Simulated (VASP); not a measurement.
# BiTe: relaxation of cell and atoms with LDA

Crystal: BiTe.

```
CELL_PARAMETERS angstrom
0.00000 3.18690 3.18690
3.18690 0.00000 3.18690
3.18690 3.18690 0.00000
ATOMIC_POSITIONS crystal
Bi 0.00000 0.00000 0.00000
Te 0.50000 0.50000 0.50000
```

```json
{
 "Program": "VASP 6.6.1",
 "Task": "relaxation of cell and atoms",
 "Functional": "LDA",
 "Potentials or basis": "VASP PAW LDA potentials, release 64 (Bi_d, Te)",
 "Cutoff": "500 eV",
 "k mesh": "9 × 9 × 9",
 "Occupations": "fermi-dirac, width 0.05 eV",
 "Spin": "no spin polarisation",
 "Dipole correction": "no",
 "Further INCAR settings": "ALGO = Normal; EDIFF = 1e-07; IBRION = 2; EDIFFG = -0.005; NSW = 100; ISIF = 3"
}
```

The relaxed volume is 32.05 Å³/atom. The relaxed cell is a = 4.492 Å, b = 4.492 Å, c = 4.492 Å, α = 60.00°, β = 60.00°, γ = 60.00° and the space group after relaxing (to 0.1 Å) is Fm-3m (No. 225). The energy gained by relaxing is 0.5 meV/atom. The ionic steps are 3 and the pressure after relaxing is 0.0 GPa. The band gap on the k mesh is zero (an odd number of electrons rules out a gap without spin polarisation).

Step by step:
| step | energy change (eV) | largest force (eV/Å) | pressure (GPa) | volume (Å³) |
| --- | --- | --- | --- | --- |
| 1 | 0.0000 | 0.0000 | -0.54 | 64.73 |
| 2 | -0.0007 | 0.0000 | 0.36 | 63.73 |
| 3 | -0.0011 | 0.0000 | 0.00 | 64.11 |

Final structure:
```yaml
crystal:
  lattice:
    - [0.00000, 3.17657, 3.17657]
    - [3.17657, 0.00000, 3.17657]
    - [3.17657, 3.17657, 0.00000]
  atoms:
    - { symbol: Bi, position: [0.00000, 0.00000, 0.00000] }
    - { symbol: Te, position: [0.50000, 0.50000, 0.50000] }
```

Levels at points of the mesh, in eV from the Fermi level:
```tsv
k point	band 7	band 8	band 9	band 10	band 11	band 12	band 13	band 14
(0.00, 0.00, 0.00)	-7.91	-2.63	-2.63	-2.63	2.28	2.28	2.28	4.65
```

Wall time 65 s on 1 thread of Intel Xeon 8481C (shared host), peak memory 0.19 GiB.

Caveat: spin-orbit coupling is left out, which moves the levels of the heavy elements; an odd number of electrons without spin polarisation forces a metal; a magnetic or distorted state may lie lower.
